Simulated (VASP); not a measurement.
Input of a VASP 6.6.1 run:

INCAR

```
SYSTEM = SiGeC
PREC = Accurate
ENCUT = 520
EDIFF = 1E-6
ISMEAR = 0
SIGMA = 0.1
LREAL = .FALSE.
LASPH = .TRUE.
NELM = 200
ALGO = Normal
ISIF = 2
LWAVE = .FALSE.
LCHARG = .TRUE.
ISPIN = 2
MAGMOM = 0 0 2
LORBIT = 11
LDIPOL = .TRUE.
IDIPOL = 3
DIPOL = 0.5 0.5 0.301
GGA = PE
IVDW = 12
LELF = .TRUE.
LVHAR = .TRUE.
LVACPOTAV = .TRUE.
NBANDS = 22
GGA_COMPAT = .FALSE.
NELMDL = -8
```

Contents of KPOINTS:

```
Automatic mesh
0
G
  9 9 1
  0 0 0
```

File POSCAR:

```
SiGeC
1.0
    3.9206517267      0.0000000000      0.0000000000
   -1.9603258633      3.3953839947      0.0000000000
    0.0000000000      0.0000000000     16.0880094219
Si Ge C
1 1 1
Direct
    0.3333333333      0.6666666667      0.2851819204
    0.6666666667      0.3333333334      0.2486323755
    0.6666666667      0.8333333334      0.3691295874
```

Potentials or basis: VASP PAW PBE potentials, release 64 (Si, Ge_d, C).

The run is started by

```console
$ cat potpaw_PBE.64/Si/POTCAR potpaw_PBE.64/Ge_d/POTCAR potpaw_PBE.64/C/POTCAR > POTCAR
$ mpirun -np 1 vasp_std > vasp.out
```

(1) What does it give for the net moment?

(2) Estimate the dispersion energy per atom.

(3) Predict the band gap on the k mesh.

(4) Estimate the largest force.

Answers

(1) 0.00 μB per cell.

(2) -0.155 eV.

(3) 0.52 eV.

(4) 2.029 eV/Å.

Cost: the PBE+D3(BJ) single point behind this (3 atoms in its input) took 10 min of wall time on one MPI rank of virtual AMD Turin. The host was shared, so the time is rough.
